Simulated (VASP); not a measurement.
Write the native input for VASP 6.6.1 that does the following.

| Quantity | Value |
| --- | --- |
| Task | single point |
| Functional | PBE |
| Potentials or basis | VASP PAW PBE potentials, release 64 (Ac, S) |
| Cutoff | 500 eV |
| k mesh | 8 × 8 × 8 |
| Occupations | gaussian, width 0.05 eV |
| Spin | no spin polarisation |
| Dipole correction | no |
| Further INCAR settings | ALGO = Normal; EDIFF = 1e-06; NBANDS = 18 |

The structure of AcS2 lies in POSCAR:

```
AcS2
1.0
    0.0000000000      3.5260496220      3.5260496220
    3.5260496220      0.0000000000      3.5260496220
    3.5260496220      3.5260496220      0.0000000000
Ac S
1 2
Direct
    0.0000000000      0.0000000000      0.0000000000
    0.2500000000      0.2500000000      0.2500000000
    0.7500000000      0.7500000000      0.7500000000
```

The input as run:

INCAR

```
PREC = Accurate
ENCUT = 500
EDIFF = 1E-6
ISMEAR = 0
SIGMA = 0.05
LREAL = False
LASPH = True
NELM = 200
ALGO = Normal
ISIF = 2
LWAVE = False
LCHARG = False
GGA = PE
NBANDS = 18
GGA_COMPAT = False
LMAXMIX = 6
```

KPOINTS

```
regular mesh
0
Gamma
  8 8 8
```

Potentials or basis: VASP PAW PBE potentials, release 64 (Ac, S).

The run is started by

```bash
$ cat potpaw_PBE.64/Ac/POTCAR potpaw_PBE.64/S/POTCAR > POTCAR
$ mpirun -np 1 vasp_std > vasp.out
```

It gave:

The pressure is -0.1 GPa. The band gap on the k mesh is zero (an odd number of electrons rules out a gap without spin polarisation).

Caveat: spin-orbit coupling is left out, which moves the levels of the heavy elements; an odd number of electrons without spin polarisation forces a metal; a magnetic or distorted state may lie lower.

Wall time 87 s on 1 thread of Intel Xeon 8259CL (shared host), peak memory 0.2 GiB.
